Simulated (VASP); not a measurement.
# B32N33 (a cell with a defect) in VASP: single point with PBEsol

Aim: the single point of B32N33 (a cell with a defect) with PBEsol.

All numbers are computed with VASP 6.6.1; they aren't measurements. Logs are shortened: lines on timing, memory, paths and dates and some standing lists are left out, and cuts for length are marked.

### Step 1. The cell of the first run

The cell holds a defect, 65 atoms: a = 7.212 Å, b = 7.212 Å, c = 7.212 Å, α = 90.00°, β = 90.00°, γ = 90.00°.

### Step 2. Single point, PBEsol

The input, INCAR:

```
SYSTEM = B32N33
PREC = Accurate
ENCUT = 520
EDIFF = 1E-6
ISMEAR = -1
SIGMA = 0.05
LREAL = Auto
LASPH = .True.
NELM = 120
ALGO = Normal
ISIF = 2
LWAVE = .False.
LCHARG = .False.
GGA = PS
NBANDS = 168
NELECT = 264.0
ISYM = 0
GGA_COMPAT = .False.
```

The input, KPOINTS:

```
Automatic mesh
0
Gamma
  1 1 1
  0.25 0.25 0.25
```

The input, POSCAR:

```
B32N33
1.0
    7.2115910000      0.0000000000      0.0000000000
    0.0000000000      7.2115910000      0.0000000000
    0.0000000000      0.0000000000      7.2115910000
B N
32 33
Direct
    0.9973430000      0.9994320000      0.9997210000
    0.0028410000      0.0045960000      0.4986220000
    0.0028740000      0.4983200000      0.0048890000
    0.0035910000      0.4960810000      0.4963830000
    0.4998340000      0.9978570000      0.9981370000
    0.4985360000      0.9965610000      0.5018130000
    0.4985660000      0.5015400000      0.9968630000
    0.4700090000      0.4951400000      0.4952780000
    0.2516460000      0.2510750000      0.9992750000
    0.2465220000      0.2462570000      0.4982430000
    0.2457740000      0.7522150000      0.0044910000
    0.2451870000      0.7545540000      0.4959320000
    0.7494150000      0.2529710000      0.9972900000
    0.7505380000      0.2540790000      0.5010840000
    0.7506670000      0.7492480000      0.9962910000
    0.7791170000      0.7558360000      0.4946510000
    0.2516080000      0.9990000000      0.2514200000
    0.2456740000      0.0042510000      0.7525740000
    0.2464660000      0.4979340000      0.2465220000
    0.2452640000      0.4956910000      0.7548930000
    0.7494000000      0.9969450000      0.2533550000
    0.7506560000      0.9959850000      0.7496190000
    0.7505420000      0.5007690000      0.2543920000
    0.7790600000      0.4941550000      0.7563860000
    0.9969020000      0.2510160000      0.2514310000
    0.0023900000      0.2454200000      0.7528420000
    0.0023490000      0.7524710000      0.2457760000
    0.0026570000      0.7543240000      0.7547600000
    0.4989510000      0.2527350000      0.2531070000
    0.4980410000      0.2533820000      0.7493790000
    0.4980330000      0.7489960000      0.2537400000
    0.4695660000      0.7557680000      0.7559700000
    0.1250980000      0.1256690000      0.1259970000
    0.1249930000      0.1257500000      0.6258340000
    0.1249950000      0.6255040000      0.1260310000
    0.1250830000      0.6256740000      0.6260000000
    0.6250960000      0.1256950000      0.1260500000
    0.6250640000      0.1255430000      0.6259650000
    0.6250750000      0.6256260000      0.1258700000
    0.5340190000      0.6260850000      0.6258650000
    0.3761800000      0.3750480000      0.1244400000
    0.3616350000      0.3649790000      0.6247970000
    0.3761910000      0.8763530000      0.1268050000
    0.3615720000      0.8862820000      0.6265790000
    0.8736860000      0.3750400000      0.1272770000
    0.8883800000      0.3650920000      0.6269730000
    0.8736860000      0.8763360000      0.1247480000
    0.8880570000      0.8861920000      0.6244380000
    0.3761670000      0.1241240000      0.3753840000
    0.3761750000      0.1264770000      0.8766720000
    0.3614970000      0.6244800000      0.3651850000
    0.3617150000      0.6262480000      0.8865260000
    0.8736530000      0.1269330000      0.3754070000
    0.8736830000      0.1244120000      0.8766660000
    0.8883540000      0.6266060000      0.3654370000
    0.8880560000      0.6240700000      0.8865870000
    0.1257250000      0.3723460000      0.3726860000
    0.1241870000      0.3722920000      0.8793250000
    0.1241300000      0.8790210000      0.3725980000
    0.1251700000      0.8786260000      0.8789830000
    0.6218340000      0.3802150000      0.3805180000
    0.6273100000      0.3799030000      0.8713180000
    0.6273610000      0.8709270000      0.3802660000
    0.6225030000      0.8711080000      0.8714280000
    0.7157340000      0.6246040000      0.6251590000
```

Potentials or basis: VASP PAW PBE potentials, release 64 (B, N).

The run is started by

```console
cat potpaw_PBE.64/B/POTCAR potpaw_PBE.64/N/POTCAR > POTCAR
mpirun -np 1 vasp_std > vasp.out
```

OUTCAR:

```text
SYSTEM = B32N33
   PREC = Accurate
   ENCUT = 520
   EDIFF = 1E-6
   ISMEAR = -1
   LREAL = Auto
   LASPH = .True.
   NELM = 120
   ISIF = 2
   GGA = PS
   NELECT = 264.0
   ISYM = 0

 ion  position               nearest neighbor table
   1  0.997  0.999  1.000-  60 1.54  54 1.55  47 1.55  33 1.58
   2  0.003  0.005  0.499-  48 1.50  34 1.54  59 1.55  53 1.56
   3  0.003  0.498  0.005-  56 1.50  35 1.54  58 1.55  45 1.56
   4  0.004  0.496  0.496-  57 1.54  55 1.57  46 1.57  36 1.59
   5  0.500  0.998  0.998-  50 1.56  43 1.56  64 1.57  37 1.59
   6  0.499  0.997  0.502-  44 1.55  63 1.57  49 1.57  38 1.58
[... 31 lines left out ...]
  38  0.625  0.126  0.626-  30 1.58  22 1.58  14 1.58   6 1.58
  39  0.625  0.626  0.126-  31 1.58  15 1.58  23 1.58   7 1.58
  40  0.534  0.626  0.626-  65 1.31  32 1.40   8 1.41
  41  0.376  0.375  0.124-   9 1.56  29 1.56  19 1.56   7 1.57
  42  0.362  0.365  0.625-  10 1.50   8 1.54  30 1.56  20 1.57
  43  0.376  0.876  0.127-  17 1.55   5 1.56  31 1.57  11 1.57
  44  0.362  0.886  0.627-  18 1.50  32 1.54   6 1.55  12 1.58
  45  0.874  0.375  0.127-  25 1.55   3 1.56  23 1.57  13 1.57
  46  0.888  0.365  0.627-  26 1.50  24 1.54  14 1.57   4 1.57
[... 16 lines left out ...]
  63  0.627  0.871  0.380-  21 1.56   6 1.57  31 1.57  16 1.60
  64  0.623  0.871  0.871-  22 1.56  15 1.56   5 1.57  32 1.61
  65  0.716  0.625  0.625-  40 1.31  24 1.41  16 1.41

IMPORTANT INFORMATION: All symmetrisations will be switched off!
NOSYMM: (Re-)initialisation of all symmetry stuff for point group C_1.

----------------------------------------------------------------------------------------

                                     Primitive cell

  volume of cell :     375.0535

  direct lattice vectors                    reciprocal lattice vectors
     7.211591000  0.000000000  0.000000000     0.138665656  0.000000000  0.000000000
     0.000000000  7.211591000  0.000000000     0.000000000  0.138665656  0.000000000
     0.000000000  0.000000000  7.211591000     0.000000000  0.000000000  0.138665656

  length of vectors
     7.211591000  7.211591000  7.211591000     0.138665656  0.138665656  0.138665656

  position of ions in fractional coordinates (direct lattice)
     0.997343000  0.999432000  0.999721000
     0.002841000  0.004596000  0.498622000
     0.002874000  0.498320000  0.004889000
     0.003591000  0.496081000  0.496383000
     0.499834000  0.997857000  0.998137000
     0.498536000  0.996561000  0.501813000
[... 57 lines left out ...]
     0.622503000  0.871108000  0.871428000
     0.715734000  0.624604000  0.625159000

  ion indices of the primitive-cell ions
   primitive index   ion index
                 1           1
                 2           2
                 3           3
                 4           4
                 5           5
                 6           6
[... 57 lines left out ...]
                64          64
                65          65

----------------------------------------------------------------------------------------

 KPOINTS: Automatic mesh

Automatic generation of k-mesh.
 Grid dimensions read from file:
 generate k-points for:    1    1    1

 Generating k-lattice:

  Cartesian coordinates                     Fractional coordinates (reciprocal lattice)
     0.138665656  0.000000000  0.000000000     1.000000000  0.000000000  0.000000000
     0.000000000  0.138665656  0.000000000     0.000000000  1.000000000  0.000000000
     0.000000000  0.000000000  0.138665656     0.000000000  0.000000000  1.000000000

  Length of vectors
     0.138665656  0.138665656  0.138665656

  Shift w.r.t. Gamma in fractional coordinates (k-lattice)
     0.250000000  0.250000000  0.250000000

 Subroutine IBZKPT returns following result:
 ===========================================

 Found      4 irreducible k-points:

 Following reciprocal coordinates:
            Coordinates               Weight
  0.250000  0.250000  0.250000      2.000000
 -0.250000  0.250000  0.250000      2.000000
 -0.250000 -0.250000  0.250000      2.000000
  0.250000 -0.250000  0.250000      2.000000
   k-points           NKPTS =      4   k-points in BZ     NKDIM =      4   number of bands    NBANDS=    168
   number of dos      NEDOS =    301   number of ions     NIONS =     65
   total plane-waves  NPLWV = 157464
   dimension x,y,z NGX =    54 NGY =   54 NGZ =   54
   dimension x,y,z NGXF=   108 NGYF=  108 NGZF=  108
   ions per type =              32  33
   NGX,Y,Z   is equivalent  to a cutoff of  12.45, 12.45, 12.45 a.u.
   NGXF,Y,Z  is equivalent  to a cutoff of  24.90, 24.90, 24.90 a.u.
 SYSTEM =  B32N33
   PREC   = accura    normal or accurate (medium, high low for compatibility)
   ISTART =      0    job   : 0-new  1-cont  2-samecut
   ICHARG =      2    charge: 1-file 2-atom 10-const
   ISPIN  =      1    spin polarized calculation?
   LNONCOLLINEAR =      F non collinear calculations
   LSORBIT =      F    spin-orbit coupling
   LASPH  =      T    aspherical Exc in radial PAW
   ENCUT  =  520.0 eV  38.22 Ry    6.18 a.u.  13.41 13.41 13.41*2*pi/ulx,y,z
   NELM   =    120;   NELMIN=  2; NELMDL= -5     # of ELM steps
   EDIFF  = 0.1E-05   stopping-criterion for ELM
   LREAL  =      T    real-space projection
   EDIFFG = 0.1E-04   stopping-criterion for IOM
   NSW    =      0    number of steps for IOM
   IBRION =     -1    ionic relax: 0-MD 1-quasi-New 2-CG
   NFREE  =      0    steps in history (QN), initial steepest desc. (CG)
   ISIF   =      2    stress and relaxation
   ISYM   =      0    0-nonsym 1-usesym 2-fastsym
   POTIM  = 0.5000    time-step for ionic-motion
   TEBEG  =    0.0;   TEEND  =   0.0 temperature during run
   PSTRESS=    0.0 pullay stress
   NELECT =     264.0000    total number of electrons
   NUPDOWN=      -1.0000    fix difference up-down
   EMIN   =  10.00;   EMAX   =-10.00  energy-range for DOS
   EFERMI =   0.00;   METHOD = LEGACY
   ISMEAR =    -1;   SIGMA  =   0.05  broadening in eV -4-tet -1-fermi 0-gaus
   EFERMI_NEDOS =   21; number of points for ismear=-14 and -15
   IALGO  =     38    algorithm
   IMIX   =      4    mixing-type and parameters
     AMIX     =   0.40;   BMIX     =  1.00
     AMIX_MAG =   1.60;   BMIX_MAG =  1.00
  volume/ion in A,a.u.               =       5.77        38.94
  Fermi-wavevector in a.u.,A,eV,Ry     =   1.456281  2.751971 28.854597  2.120753
  Thomas-Fermi vector in A             =   2.573217
   LORBIT       =      0    0 simple, 1 ext, 2 COOP (PROOUT), +10 PAW based schemes
   GGA     = PS    functional components
   LHFCALC =     F    Hartree Fock is set to
   AEXX    =    0.0000 exact exchange contribution
   IVDW    =     0    specifies the selected vdW correction
   LEPSILON=     F    determine dielectric tensor
   LRPA    =     F    only Hartree local field effects (RPA)
 non-spin polarized calculation
  energy-cutoff  :      520.00
  volume of cell :      375.05
 maximum number of plane-waves:     10107
 NGX is ok and might be reduce to    54

 number of electron     264.0000036 magnetization

 Free energy of the ion-electron system (eV)
  ---------------------------------------------------
  ext. energy  EPLUGINS =         0.00000000
  ---------------------------------------------------
  free energy    TOTEN  =      -551.53778268 eV

  energy without entropy =     -551.53129410  energy(sigma->0) =     -551.53453839

 E-fermi :  12.8436     XC(G=0): -13.2125

 val. band max:       12.5849996884   @ k =  -0.2500  -0.2500   0.2500
 cond. band min:      13.1062891181   @ k =   0.2500   0.2500   0.2500
 fundamental gap:      0.5212894297
 Fermi energy:        12.8436457676

 k-point     1 :       0.2500    0.2500    0.2500
  band No.  band energies     occupation
      1     -12.6951      2.00000
      2     -11.9357      2.00000
      3     -11.6326      2.00000
      4     -11.5640      2.00000
      5     -10.9666      2.00000
      6     -10.6322      2.00000
[... 136 lines left out ...]
    143      15.7416      0.00000
    144      15.7525      0.00000

 k-point     2 :      -0.2500    0.2500    0.2500
  band No.  band energies     occupation
      1     -12.6956      2.00000
      2     -11.9322      2.00000
      3     -11.6324      2.00000
      4     -11.5694      2.00000
      5     -10.9603      2.00000
      6     -10.6377      2.00000
[... 136 lines left out ...]
    143      15.7355      0.00000
    144      15.7560      0.00000

 k-point     3 :      -0.2500   -0.2500    0.2500
  band No.  band energies     occupation
      1     -12.6955      2.00000
      2     -11.9342      2.00000
      3     -11.6307      2.00000
      4     -11.5671      2.00000
      5     -10.9644      2.00000
      6     -10.6371      2.00000
[... 136 lines left out ...]
    143      15.7434      0.00000
    144      15.7576      0.00000

 k-point     4 :       0.2500   -0.2500    0.2500
  band No.  band energies     occupation
      1     -12.6955      2.00000
      2     -11.9344      2.00000
      3     -11.6307      2.00000
      4     -11.5670      2.00000
      5     -10.9642      2.00000
      6     -10.6369      2.00000
[... 136 lines left out ...]
    143      15.7432      0.00000
    144      15.7565      0.00000
 [bands above 144 left out]

------------------------ aborting loop because EDIFF is reached ----------------------------------------

  FORCE on cell =-STRESS in cart. coord.  units (eV):
  Direction    XX          YY          ZZ          XY          YZ          ZX
  --------------------------------------------------------------------------------------
  -------------------------------------------------------------------------------------
  Total       75.3704589     67.0600449     67.1681981     -0.5087958     -0.5685495     -0.4163148
  in kB      321.9722760    286.4713259    286.9333417     -2.1735060     -2.4287654     -1.7784397
  external PRESSURE =     298.4589812 kB  Pullay stress =       0.0000000 kB

 VOLUME and BASIS-vectors are now :
 -----------------------------------------------------------------------------
  energy-cutoff  :      520.00
  volume of cell :      375.05
      direct lattice vectors                 reciprocal lattice vectors
     7.211591000  0.000000000  0.000000000     0.138665656  0.000000000  0.000000000
     0.000000000  7.211591000  0.000000000     0.000000000  0.138665656  0.000000000
     0.000000000  0.000000000  7.211591000     0.000000000  0.000000000  0.138665656

 POSITION                                       TOTAL-FORCE (eV/Angst)
 -----------------------------------------------------------------------------------
      7.19243      7.20749      7.20958         0.057958      0.050516      0.059756
      0.02049      0.03314      3.59586         0.072455      0.106395     -0.010117
      0.02073      3.59368      0.03526         0.074738     -0.018696      0.114939
      0.02590      3.57753      3.57971         0.068504      0.030339      0.038696
      3.60460      7.19614      7.19816         0.037574      0.006283      0.012987
      3.59524      7.18679      3.61887         0.051792      0.038365      0.000106
[... 57 lines left out ...]
      4.48924      6.28207      6.28438        -0.119535     -0.088904     -0.091840
      5.16158      4.50439      4.50839         0.113346      0.064573      0.053528
 -----------------------------------------------------------------------------------
    total drift:                                0.009205     -0.009588     -0.011323

  FREE ENERGIE OF THE ION-ELECTRON SYSTEM (eV)
  ---------------------------------------------------
  free  energy   TOTEN  =      -551.5377826750 eV

  energy  without entropy=     -551.5312941037  energy(sigma->0) =     -551.53453839
```

Wall time 10 min (1 thread of Intel Xeon (Emerald Rapids), shared host); peak memory 0.47 GiB.

Results:

- Free energy: -551.5378 eV
- Largest force: 0.233 eV/Å

Forces in eV/Å, atoms in the order of the input:
```
B    0.058  0.051  0.060
B    0.072  0.106 -0.010
B    0.075 -0.019  0.115
B    0.069  0.030  0.039
B    0.038  0.006  0.013
B    0.052  0.038  0.000
B    0.051 -0.008  0.045
B    0.025  0.020  0.031
B    0.097  0.067  0.143
B    0.035  0.002  0.082
B    0.159  0.044  0.104
B    0.130  0.048  0.100
B    0.083  0.063  0.175
B    0.086  0.069  0.154
B    0.067  0.029  0.158
B    0.060 -0.004  0.054
B    0.102  0.137  0.064
B    0.167  0.095  0.041
B    0.035  0.075  0.003
B    0.128  0.091  0.041
B    0.085  0.173  0.063
B    0.070  0.155  0.023
B    0.085  0.149  0.071
B    0.062  0.057 -0.018
B    0.175  0.108  0.098
B    0.162  0.165  0.026
B    0.166  0.033  0.159
B    0.186  0.058  0.047
B    0.161  0.097  0.091
B    0.127  0.123  0.085
B    0.128  0.095  0.122
B    0.076  0.150  0.149
N   -0.115 -0.079 -0.081
N   -0.113 -0.103 -0.024
N   -0.112 -0.023 -0.104
N   -0.141 -0.064 -0.063
N   -0.101 -0.077 -0.079
N   -0.089 -0.073 -0.069
N   -0.090 -0.068 -0.074
N   -0.127 -0.142 -0.126
N   -0.085 -0.104 -0.026
N   -0.075 -0.061 -0.030
N   -0.111 -0.114 -0.031
N   -0.132 -0.076  0.027
N   -0.103 -0.102 -0.108
N   -0.095 -0.145 -0.052
N   -0.097 -0.093 -0.116
N   -0.109 -0.108  0.046
N   -0.083 -0.026 -0.106
N   -0.110 -0.030 -0.115
N   -0.067 -0.030 -0.054
N   -0.137  0.029 -0.077
N   -0.102 -0.106 -0.105
N   -0.094 -0.115 -0.094
N   -0.092 -0.054 -0.142
N   -0.110  0.046 -0.113
N   -0.123 -0.084 -0.086
N   -0.107 -0.100 -0.110
N   -0.105 -0.112 -0.101
N   -0.080 -0.056 -0.059
N   -0.027 -0.083 -0.085
N   -0.063 -0.047 -0.085
N   -0.070 -0.081 -0.047
N   -0.120 -0.089 -0.092
N    0.113  0.065  0.054
```

Caveat: the cell carries a net charge on a neutralising background, which shifts energy and pressure; the cell is charged against a uniform background, so pressure and absolute levels hang on convention; the PAW data sets were made with another functional, which shifts forces and pressure a little.
